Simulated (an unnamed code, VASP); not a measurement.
## N: VASP beside the unnamed code

```
N
1.0
    -3.52692    0.00000    0.00000
    -1.76346   -3.05440    0.00000
    -0.29391    0.50907   14.35050
N
8
Cartesian
  -1.7635 -1.0181 12.4912
  -1.7635 -1.0181 5.6660
  -1.7635 -1.0181 11.3972
  -1.7635 -1.0181 4.5719
  -3.5269 -2.0363 2.2533
  -3.5269 -2.0363 9.0786
  -3.5269 -2.0363 1.1593
  -3.5269 -2.0363 7.9845
```

Alike in both runs: task single point; functional LDA; k mesh 7 × 7 × 2; occupations gaussian, width 0.05 eV; no spin polarisation.

|  | VASP | unnamed code |
| --- | --- | --- |
| version | VASP 6.6.1 | unnamed code |
| potentials or method | VASP PAW LDA potentials, release 64 (N) | scalar-relativistic, plane waves, PAW |
| plane-wave cutoff (eV) | 520 | 520 |
| valence electrons in the cell | 40 | 40 |

The unnamed code gave:

* gap on the k mesh at the Fermi level (eV): 6.56
* least direct gap on the mesh (eV): 6.71
* pressure (GPa): -0.1
* traceless stress, the component that is largest in VASP (GPa): -0.05
* rms of the force components (eV/Å): 0.008

Problem. Estimate VASP's values.

Solution. gap on the k mesh at the Fermi level (eV): 6.51; least direct gap on the mesh (eV): 6.66; pressure (GPa): 2.1; traceless stress, the component that is largest in VASP (GPa): 4.59; rms of the force components (eV/Å): 0.884.

LDA's correlation is that of Perdew and Zunger in VASP and of Perdew and Wang (1992) in the unnamed code. Atom by atom the forces differ by 0.885 eV/Å (rms over components).

Noted on VASP's run: the standard files for N, O and F lose accuracy on very short bonds.

How long it took:

- unnamed code: 9.2 s of wall time on 2 threads of an Intel Xeon Platinum 8259CL (Skylake/Cascade Lake), started by `dft run input.yaml --threads 2 --pin off --max-ram 4096MiB --backend cpu --events-out ev --progress --plain --runs-dir out`.

Each run was timed once on a shared host, so it is rough. A time includes anything else that the run computed. The unnamed code was a development build. These times show the scale of the cost.
